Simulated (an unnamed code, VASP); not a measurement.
## Two plane-wave programs on HfTe2H

The input INCAR:

```
SYSTEM = HfTe2H
PREC     = Accurate       ! precision mode
ENCUT    = 400            ! plane-wave cutoff, eV
EDIFF    = 1E-6           ! SCF threshold, eV
ISMEAR   = 0              ! smearing method
SIGMA    = 0.05           ! smearing width, eV
LREAL    = .False.        ! projectors in reciprocal space
LASPH    = .True.         ! aspherical terms in the spheres
NELM     = 200            ! most SCF steps
ALGO     = Normal         ! electronic algorithm
ISIF     = 2              ! what is computed and relaxed
LWAVE    = .False.        ! write WAVECAR
LCHARG   = .False.        ! write CHGCAR
ISPIN    = 2              ! spin polarisation
MAGMOM   = 0 0 0 1        ! initial moments
LORBIT   = 11             ! projections on sites
LMAXMIX  = 4              ! l up to which the mixer works
LDIPOL   = .True.       
IDIPOL   = 3            
DIPOL    = 0.5 0.5 0.332
GGA      = PE             ! functional
IVDW     = 12             ! dispersion correction
NBANDS   = 24             ! bands
GGA_COMPAT= .False.      
NELMDL   = -8
```

File KPOINTS:

```
regular mesh
0
Gamma
  9 9 1
  0 0 0
```

POSCAR

```
HfTe2H
1.0
    3.8655174098      0.0000000000      0.0000000000
   -1.9327587049      3.3476362757      0.0000000000
    0.0000000000      0.0000000000     20.7091257610
Hf Te H
1 2 1
Direct
    0.0000000000      0.0000000000      0.2827044921
    0.3333333333      0.6666666667      0.3722574217
    0.3333333333      0.6666666667      0.1931515626
    0.3333333333      0.6666666667      0.4784907811
```

Input for the unnamed code:

```yaml
crystal:
  lattice:
    - [3.8655174098, 0.0, 0.0]
    - [-1.9327587049, 3.3476362757, 0.0]
    - [0.0, 0.0, 20.709125761]
  atoms:
    - { symbol: Hf, position: [0.0, 0.0, 0.2827044921] }
    - { symbol: Te, position: [0.3333333333, 0.6666666667, 0.3722574217] }
    - { symbol: Te, position: [0.3333333333, 0.6666666667, 0.1931515626] }
    - { symbol: H, position: [0.3333333333, 0.6666666667, 0.4784907811], spin: 1.0 }
basis:
  ecutwfc: 420
kpoints:
  mp_grid: { grid: [9, 9, 1] }
hamiltonian:
  xc: pbe
  pseudopotentials: { kind: paw, paw: { folder: soft_1 } }
  dispersion: d3bj
scf:
  occupations: { method: gaussian, width: 0.05 }
output:
  forces: true
  eigenvalues: true
  populations: true
magnetization:
  spin_polarized: true
efield:
  axis: 3
  dipole_correction: true
  ramp_width: 0.04
```

Alike in both runs: task single point; functional PBE; dispersion D3(BJ); k mesh 9 × 9 × 1; occupations gaussian, width 0.05 eV; collinear spin.

|  | VASP | unnamed code |
| --- | --- | --- |
| version | VASP 6.6.1 | unnamed code |
| potentials or method | VASP PAW PBE potentials, release 64 (Hf_pv, Te, H), cutoff 400 eV | scalar-relativistic, plane waves, PAW |
| valence electrons in the cell | 23 | 59 |

VASP gave:

* gap on the k mesh at the Fermi level (eV): none
* rms of the force components (eV/Å): 0.585
* net moment per atom (μB): 0.16
* size of the moment on the site where the two differ most (μB): 0.08

Question: What did the unnamed code give for the same quantities?

Answer: gap on the k mesh at the Fermi level (eV): none; rms of the force components (eV/Å): 0.585; net moment per atom (μB): 0.16; size of the moment on the site where the two differ most (μB): 0.15.

Site moments also hang on the region over which each program counts them. Atom by atom the forces differ by 0.011 eV/Å (rms over components). A gap of «none» marks a metal or a gap that the smearing closes. VASP's potentials hold 23 valence electrons a cell and the unnamed code's 59, so a difference there can come from the potentials and not from the codes. The unnamed code's warnings: stability check not made.

Spin-orbit coupling is off throughout.

Time and hardware:

- unnamed code: 52 s of wall time on 1 thread of an Arm Neoverse V1, started by `dft run input.yaml --threads 1 --pin off --max-ram 3072MiB --backend cpu --events-out ev --progress --plain --runs-dir out`.

Each time is that of a single run on a shared host, so it is rough. A run may also have computed things that aren't shown. The unnamed code was a development build.
